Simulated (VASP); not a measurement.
# NiO2 (P-3m1) in VASP: a series of runs

The runs below take NiO2 through single point, with PBEsol.

Everything below comes from runs of VASP 6.6.1. Logs are shortened: lines on timing, memory, paths and dates and some standing lists are left out, and cuts for length are marked.

### 1 The cell of the first run

The structure is trigonal, space group P-3m1 (No. 164). Conventional cell: a = 2.783 Å, b = 2.783 Å, c = 4.736 Å, α = 90.00°, β = 90.00°, γ = 120.00°. Within 2.5 Å of Ni (site symmetry -3m) lie 6 O at 1.86 Å. O (site symmetry 3m) has 3 Ni at 1.86 Å and 3 O at 2.46 Å within 2.5 Å.

### 2 Single point, PBEsol (10.59 Å³/atom)

The input, INCAR:

```
PREC = Accurate
ENCUT = 700
EDIFF = 1E-6
ISMEAR = 0
SIGMA = 0.02
LREAL = F
LASPH = T
NELM = 120
ALGO = Normal
ISIF = 2
LWAVE = F
LCHARG = F
GGA = PS
NBANDS = 22
GGA_COMPAT = F
```

The input, KPOINTS:

```
Automatic mesh
0
Gamma
  12 12 6
```

The input, POSCAR:

```
NiO2
1.0
    2.7834792797      0.0000000000      0.0000000000
   -1.3917396398      2.4105637671      0.0000000000
    0.0000000000      0.0000000000      4.7361057142
Ni O
1 2
Direct
    0.0000000000      0.0000000000      0.5000000000
    0.6666666667      0.3333333333      0.6970414619
    0.3333333333      0.6666666667      0.3029585381
```

Potentials or basis: VASP PAW PBE potentials, release 64 (Ni_sv_GW, O).

Command:

```
> cat potpaw_PBE.64/Ni_sv_GW/POTCAR potpaw_PBE.64/O/POTCAR > POTCAR
> mpirun -np 1 vasp_std > vasp.out
```

OUTCAR:

```text
PREC = Accurate
   ENCUT = 700
   EDIFF = 1E-6
   ISMEAR = 0
   LREAL = F
   LASPH = T
   NELM = 120
   ISIF = 2
   GGA = PS

 ion  position               nearest neighbor table
   1  0.000  0.000  0.500-   2 1.86   3 1.86   3 1.86   2 1.86   2 1.86   3 1.86
   2  0.667  0.333  0.697-   1 1.86   1 1.86   1 1.86
   3  0.333  0.667  0.303-   1 1.86   1 1.86   1 1.86

  LATTYP: Found a hexagonal cell.
 ALAT       =     2.7834792797
 C/A-ratio  =     1.7015056475

  Lattice vectors:

 A1 = (   2.7834792797,   0.0000000000,   0.0000000000)
 A2 = (  -1.3917396398,   2.4105637671,   0.0000000000)
 A3 = (   0.0000000000,   0.0000000000,   4.7361057142)

Analysis of symmetry for initial positions (statically):
=====================================================================
 Subroutine PRICEL returns:
 Original cell was already a primitive cell.

 Routine SETGRP: Setting up the symmetry group for a
 hexagonal supercell.

 Subroutine GETGRP returns: Found 12 space group operations
 (whereof 12 operations were pure point group operations)
 out of a pool of 24 trial point group operations.

The static configuration has the point symmetry D_3d.

Analysis of symmetry for dynamics (positions and initial velocities):
=====================================================================
 Subroutine PRICEL returns:
 Original cell was already a primitive cell.

 Routine SETGRP: Setting up the symmetry group for a
 hexagonal supercell.

 Subroutine GETGRP returns: Found 12 space group operations
 (whereof 12 operations were pure point group operations)
 out of a pool of 24 trial point group operations.

The dynamic configuration has the point symmetry D_3d.

 Subroutine INISYM returns: Found 12 space group operations
 (whereof 12 operations are pure point group operations),
 and found     1 'primitive' translations

----------------------------------------------------------------------------------------

                                     Primitive cell

  volume of cell :      31.7781

  direct lattice vectors                    reciprocal lattice vectors
     2.783479280  0.000000000  0.000000000     0.359262599  0.207420358  0.000000000
    -1.391739640  2.410563767  0.000000000     0.000000000  0.414840716  0.000000000
     0.000000000  0.000000000  4.736105714     0.000000000  0.000000000  0.211143936

  length of vectors
     2.783479280  2.783479280  4.736105714     0.414840716  0.414840716  0.211143936

  position of ions in fractional coordinates (direct lattice)
     0.000000000  0.000000000  0.500000000
     0.666666667  0.333333333  0.697041462
     0.333333333  0.666666667  0.302958538

  ion indices of the primitive-cell ions
   primitive index   ion index
                 1           1
                 2           2
                 3           3

----------------------------------------------------------------------------------------

 KPOINTS: Automatic mesh

Automatic generation of k-mesh.
 Grid dimensions read from file:
 generate k-points for:   12   12    6

 Generating k-lattice:

  Cartesian coordinates                     Fractional coordinates (reciprocal lattice)
     0.029938550  0.017285030  0.000000000     0.083333333  0.000000000  0.000000000
     0.000000000  0.034570060  0.000000000     0.000000000  0.083333333  0.000000000
     0.000000000  0.000000000  0.035190656     0.000000000  0.000000000  0.166666667

  Length of vectors
     0.034570060  0.034570060  0.035190656

  Shift w.r.t. Gamma in fractional coordinates (k-lattice)
     0.000000000  0.000000000  0.000000000

 Subroutine IBZKPT returns following result:
 ===========================================

 Found    100 irreducible k-points:

 Following reciprocal coordinates:
            Coordinates               Weight
  0.000000  0.000000  0.000000      1.000000
  0.083333  0.000000  0.000000      6.000000
  0.166667  0.000000  0.000000      6.000000
  0.250000  0.000000  0.000000      6.000000
  0.333333  0.000000  0.000000      6.000000
  0.416667 -0.000000  0.000000      6.000000
[... 16 lines left out ...]
  0.166667  0.000000  0.166667      6.000000
  0.000000  0.166667  0.166667      6.000000
 [... further k-points ...]
   k-points           NKPTS =    100   k-points in BZ     NKDIM =    100   number of bands    NBANDS=     22
   number of dos      NEDOS =    301   number of ions     NIONS =      3
   total plane-waves  NPLWV =  24192
   dimension x,y,z NGX =    24 NGY =   24 NGZ =   42
   dimension x,y,z NGXF=    48 NGYF=   48 NGZF=   84
   ions per type =               1   2
   NGX,Y,Z   is equivalent  to a cutoff of  14.33, 14.33, 14.74 a.u.
   NGXF,Y,Z  is equivalent  to a cutoff of  28.67, 28.67, 29.49 a.u.
 SYSTEM =  unknown system
   PREC   = accura    normal or accurate (medium, high low for compatibility)
   ISTART =      0    job   : 0-new  1-cont  2-samecut
   ICHARG =      2    charge: 1-file 2-atom 10-const
   ISPIN  =      1    spin polarized calculation?
   LNONCOLLINEAR =      F non collinear calculations
   LSORBIT =      F    spin-orbit coupling
   LASPH  =      T    aspherical Exc in radial PAW
   ENCUT  =  700.0 eV  51.45 Ry    7.17 a.u.   6.00  6.00 10.22*2*pi/ulx,y,z
   NELM   =    120;   NELMIN=  2; NELMDL= -5     # of ELM steps
   EDIFF  = 0.1E-05   stopping-criterion for ELM
   LREAL  =      F    real-space projection
   EDIFFG = 0.1E-04   stopping-criterion for IOM
   NSW    =      0    number of steps for IOM
   IBRION =     -1    ionic relax: 0-MD 1-quasi-New 2-CG
   NFREE  =      0    steps in history (QN), initial steepest desc. (CG)
   ISIF   =      2    stress and relaxation
   ISYM   =      2    0-nonsym 1-usesym 2-fastsym
   POTIM  = 0.5000    time-step for ionic-motion
   TEBEG  =    0.0;   TEEND  =   0.0 temperature during run
   PSTRESS=    0.0 pullay stress
   NELECT =      30.0000    total number of electrons
   NUPDOWN=      -1.0000    fix difference up-down
   EMIN   =  10.00;   EMAX   =-10.00  energy-range for DOS
   EFERMI =   0.00;   METHOD = LEGACY
   ISMEAR =     0;   SIGMA  =   0.02  broadening in eV -4-tet -1-fermi 0-gaus
   EFERMI_NEDOS =   21; number of points for ismear=-14 and -15
   IALGO  =     38    algorithm
   IMIX   =      4    mixing-type and parameters
     AMIX     =   0.40;   BMIX     =  1.00
     AMIX_MAG =   1.60;   BMIX_MAG =  1.00
  volume/ion in A,a.u.               =      10.59        71.48
  Fermi-wavevector in a.u.,A,eV,Ry     =   1.605977  3.034856 35.091619  2.579161
  Thomas-Fermi vector in A             =   2.702238
   LORBIT       =      0    0 simple, 1 ext, 2 COOP (PROOUT), +10 PAW based schemes
   GGA     = PS    functional components
   LHFCALC =     F    Hartree Fock is set to
   AEXX    =    0.0000 exact exchange contribution
   IVDW    =     0    specifies the selected vdW correction
   LEPSILON=     F    determine dielectric tensor
   LRPA    =     F    only Hartree local field effects (RPA)
 non-spin polarized calculation
 Gauss-broadening in eV      SIGMA  =   0.02
  energy-cutoff  :      700.00
  volume of cell :       31.78
 maximum number of plane-waves:      1374
   NGX = 13   NGY = 13   NGZ = 21

 number of electron      30.0000025 magnetization

 Free energy of the ion-electron system (eV)
  ---------------------------------------------------
  ext. energy  EPLUGINS =         0.00000000
  ---------------------------------------------------
  free energy    TOTEN  =       -19.78455878 eV

  energy without entropy =      -19.78455878  energy(sigma->0) =      -19.78455878

 E-fermi :   2.1792     XC(G=0): -11.0672

 val. band max:        2.0049600151   @ k =   0.0833   0.0833   0.5000
 cond. band min:       2.9929177762   @ k =   0.2500   0.0000   0.3333
 fundamental gap:      0.9879577611
 Fermi energy:         2.1792412445

 k-point     1 :       0.0000    0.0000    0.0000
  band No.  band energies     occupation
      1    -101.9662      2.00000
      2     -62.5455      2.00000
      3     -62.5455      2.00000
      4     -62.2672      2.00000
      5     -17.8050      2.00000
      6     -15.2120      2.00000
[... 14 lines left out ...]
     21      21.7562      0.00000
     22      21.7562      0.00000

 k-point     2 :       0.0833    0.0000    0.0000
  band No.  band energies     occupation
      1    -101.9660      2.00000
      2     -62.5493      2.00000
      3     -62.5464      2.00000
      4     -62.2667      2.00000
      5     -17.7090      2.00000
      6     -15.2198      2.00000
[... 14 lines left out ...]
     21      20.9388      0.00000
     22      21.9764      0.00000

 k-point     3 :       0.1667    0.0000    0.0000
  band No.  band energies     occupation
      1    -101.9653      2.00000
      2     -62.5597      2.00000
      3     -62.5490      2.00000
      4     -62.2651      2.00000
      5     -17.4348      2.00000
      6     -15.2452      2.00000
[... 14 lines left out ...]
     21      19.4521      0.00000
     22      22.1209      0.00000

 k-point     4 :       0.2500    0.0000    0.0000
  band No.  band energies     occupation
      1    -101.9638      2.00000
      2     -62.5736      2.00000
      3     -62.5523      2.00000
      4     -62.2631      2.00000
      5     -17.0247      2.00000
      6     -15.2938      2.00000
[... 14 lines left out ...]
     21      18.1567      0.00000
     22      20.7376      0.00000

 k-point     5 :       0.3333    0.0000    0.0000
  band No.  band energies     occupation
      1    -101.9627      2.00000
      2     -62.5876      2.00000
      3     -62.5557      2.00000
      4     -62.2611      2.00000
      5     -16.5498      2.00000
      6     -15.3760      2.00000
[... 417 lines left out ...]
 k-point    22 :       0.0000    0.0833    0.1667
  band No.  band energies     occupation
      1    -101.9660      2.00000
      2     -62.5493      2.00000
      3     -62.5464      2.00000
      4     -62.2666      2.00000
      5     -17.6911      2.00000
      6     -15.2527      2.00000
[... 14 lines left out ...]
     21      20.9792      0.00000
     22      21.9664      0.00000

 k-point    23 :       0.1667    0.0000    0.1667
  band No.  band energies     occupation
      1    -101.9652      2.00000
      2     -62.5596      2.00000
      3     -62.5489      2.00000
      4     -62.2651      2.00000
      5     -17.4184      2.00000
      6     -15.2723      2.00000
[... 14 lines left out ...]
     21      19.4737      0.00000
     22      22.2753      0.00000

 k-point    24 :       0.0000    0.1667    0.1667
  band No.  band energies     occupation
      1    -101.9652      2.00000
      2     -62.5596      2.00000
      3     -62.5489      2.00000
      4     -62.2651      2.00000
      5     -17.4173      2.00000
      6     -15.2745      2.00000
[... 14 lines left out ...]
     21      19.5394      0.00000
     22      21.9678      0.00000

 [... further k-points ...]
[... 5 lines left out ...]
  --------------------------------------------------------------------------------------
  -------------------------------------------------------------------------------------
  Total        0.0910974      0.0910974     -0.0452179      0.0000000      0.0000000      0.0000000
  in kB        4.5929174      4.5929174     -2.2797796      0.0000000      0.0000000      0.0000000
  external PRESSURE =       2.3020184 kB  Pullay stress =       0.0000000 kB

 VOLUME and BASIS-vectors are now :
 -----------------------------------------------------------------------------
  energy-cutoff  :      700.00
  volume of cell :       31.78
      direct lattice vectors                 reciprocal lattice vectors
     2.783479280  0.000000000  0.000000000     0.359262599  0.207420358  0.000000000
    -1.391739640  2.410563767  0.000000000     0.000000000  0.414840716  0.000000000
     0.000000000  0.000000000  4.736105714     0.000000000  0.000000000  0.211143936

 POSITION                                       TOTAL-FORCE (eV/Angst)
 -----------------------------------------------------------------------------------
      0.00000      0.00000      2.36805        -0.000000      0.000000      0.000000
      1.39174      0.80352      3.30126        -0.000000     -0.000000      0.040309
     -0.00000      1.60704      1.43484         0.000000      0.000000     -0.040309
 -----------------------------------------------------------------------------------
    total drift:                               -0.000000     -0.000000      0.000000

  FREE ENERGIE OF THE ION-ELECTRON SYSTEM (eV)
  ---------------------------------------------------
  free  energy   TOTEN  =       -19.7845587806 eV

  energy  without entropy=      -19.7845587806  energy(sigma->0) =      -19.78455878
```

Wall time 2.4 min (1 thread of Intel Xeon Platinum 8259CL at 2.50GHz (Skylake/Cascade Lake), shared host); peak memory 0.26 GiB.

Results:

```yaml
Free_energy: -19.7846 eV
Pressure: 0.2 GPa
Largest_force: 0.040 eV/Å
Band_gap_on_the_k_mesh: 0.99 eV (least direct gap 1.22 eV)
```

Forces in eV/Å, atoms in the order of the input:
```
Ni   0.000  0.000  0.000
O    0.000  0.000  0.040
O    0.000  0.000 -0.040
```

Levels at points of the mesh, in eV from the valence-band top:
| k point | band 13 | band 14 | band 15 | band 16 | band 17 | band 18 |
| --- | --- | --- | --- | --- | --- | --- |
| (0.00, 0.00, 0.00) | -1.16 | -0.94 | -0.36 | 2.28 | 2.28 | 7.61 |
| (0.50, 0.00, 0.00) | -1.78 | -1.69 | -1.04 | 1.61 | 2.21 | 12.42 |
| (0.00, 0.00, 0.50) | -1.18 | -1.18 | -0.09 | 2.31 | 2.31 | 9.69 |
| (0.50, 0.00, 0.50) | -1.71 | -1.69 | -1.10 | 1.62 | 2.15 | 11.70 |

Caveat: the PAW data sets were made with another functional, which shifts forces and pressure a little; the run has no spin polarisation.

### 3 Single point, PBEsol (10.27 Å³/atom)

This run uses another cell than the first one, of 10.27 Å³/atom.

The input, INCAR:

```
PREC = Accurate ; ENCUT = 700
EDIFF = 1E-6 ; ISMEAR = 0
SIGMA = 0.02 ; LREAL = False
LASPH = True ; NELM = 120
ALGO = Normal ; ISIF = 2
LWAVE = False ; LCHARG = True
GGA = PS ; LELF = True
LVHAR = True ; NBANDS = 22
GGA_COMPAT = False
```

KPOINTS is that of step 2.

The input, POSCAR:

```
NiO2
1.0
    2.7826743012      0.0000000000      0.0000000000
   -1.3913371506      2.4098666353      0.0000000000
    0.0000000000      0.0000000000      4.5922839984
Ni O
1 2
Direct
    0.0000000000      0.0000000000      0.5000000000
    0.6666666667      0.3333333333      0.7031974118
    0.3333333333      0.6666666667      0.2968025882
```

Potentials or basis: VASP PAW PBE potentials, release 64 (Ni_sv_GW, O).

Command:

```
> cat potpaw_PBE.64/Ni_sv_GW/POTCAR potpaw_PBE.64/O/POTCAR > POTCAR
> mpirun -np 1 vasp_std > vasp.out
```

It took 1.9 min on 1 thread of Intel Xeon Platinum 8259CL at 2.50GHz (Skylake/Cascade Lake), shared host; peak memory 0.25 GiB.

Results (log left out):

```yaml
Free_energy: -19.7820 eV
Pressure: 0.6 GPa
Largest_force: 0.041 eV/Å
Band_gap_on_the_k_mesh: 0.94 eV (least direct gap 1.17 eV)
```

Forces on the atoms (eV/Å):
```
Ni   0.000  0.000  0.000
O    0.000  0.000  0.041
O    0.000  0.000 -0.041
```

Stress tensor (GPa, compression positive):
```
0.88 0.00 0.00
0.00 0.88 0.00
0.00 0.00 0.17
```

Levels at points of the mesh, in eV from the valence-band top:
| k point | band 12 | band 13 | band 14 | band 15 | band 16 | band 17 | band 18 | band 19 |
| --- | --- | --- | --- | --- | --- | --- | --- | --- |
| (0.00, 0.00, 0.00) | -1.19 | -1.19 | -0.86 | -0.41 | 2.24 | 2.24 | 7.68 | 10.98 |
| (0.50, 0.00, 0.00) | -2.27 | -1.81 | -1.72 | -1.06 | 1.58 | 2.19 | 12.44 | 13.33 |
| (0.00, 0.00, 0.50) | -2.17 | -1.22 | -1.22 | -0.09 | 2.28 | 2.28 | 9.85 | 9.89 |
| (0.50, 0.00, 0.50) | -1.81 | -1.75 | -1.66 | -1.14 | 1.59 | 2.11 | 11.65 | 12.89 |

Caveat: the PAW data sets were made with another functional, which shifts forces and pressure a little; the run has no spin polarisation.
